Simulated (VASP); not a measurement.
Input of a VASP 6.6.1 run:

File INCAR:

```
PREC = Accurate
ENCUT = 820
EDIFF = 1E-6
ISMEAR = 0
SIGMA = 0.15
LREAL = F
LASPH = T
NELM = 120
ALGO = Normal
ISIF = 2
LWAVE = F
LCHARG = T
LELF = T
LVHAR = T
NBANDS = 16
GGA_COMPAT = F
```

File KPOINTS:

```
regular mesh
0
Gamma
  22 22 22
```

The input POSCAR:

```
Cu
1.0
   -1.4809000000      1.4809000000      1.3243000000
    1.4809000000     -1.4809000000      1.3243000000
    1.4809000000      1.4809000000     -1.3243000000
Cu
1
Direct
    0.0000000000      0.0000000000      0.0000000000
```

Potentials or basis: VASP PAW LDA potentials, release 64 (Cu_sv_GW).

The run is started by

```sh
$ cat potpaw_LDA.64/Cu_sv_GW/POTCAR > POTCAR
$ mpirun -np 1 vasp_std > vasp.out
```

(1) Predict the pressure.

(2) Estimate the band gap on the k mesh.

Results:

(1) -10.1 GPa.

(2) zero (an odd number of electrons rules out a gap without spin polarisation).

Caveat: the cell stands under tension.

Time and hardware: the LDA single point behind this took 4.5 min of wall time on one MPI rank of AMD EPYC 7R43 (Zen 3). The host was shared with other jobs.
